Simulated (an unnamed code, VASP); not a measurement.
**Two plane-wave programs on Pb2Se**

```
Pb Se
1.0
     0.00000    3.69799    3.69799
     3.69799    0.00000    3.69799
     3.69799    3.69799    0.00000
Pb Se
2 1
Direct
  0.75000 0.75000 0.75000
  0.50000 0.50000 0.50000
  0.00000 0.00000 0.00000
```

Alike in both runs: task relaxation of cell and atoms; functional PBE; k mesh 10 × 10 × 10; occupations gaussian, width 0.1 eV; no spin polarisation.

```csv
,VASP,unnamed code
version,VASP 6.6.1,unnamed code
potentials or method,"VASP PAW PBE potentials, release 64 (Pb_d, Se), cutoff 600 eV","scalar-relativistic, plane waves, PAW"
valence electrons in the cell,34,44
```

```csv
,VASP,unnamed code,unnamed code less VASP
"gap on the k mesh at the Fermi level, each at its own relaxed structure (eV)",none,none,-
relaxed volume (Å³/atom),33.82,33.82,-0.010
relaxed cell length with the largest relative difference (Å),5.235,5.235,-0.0005
```

A gap of «none» marks a metal or a gap that the smearing closes. VASP's potentials hold 34 valence electrons a cell and the unnamed code's 44, so a difference there can come from the potentials and not from the codes.

Neither program's run includes spin-orbit coupling.
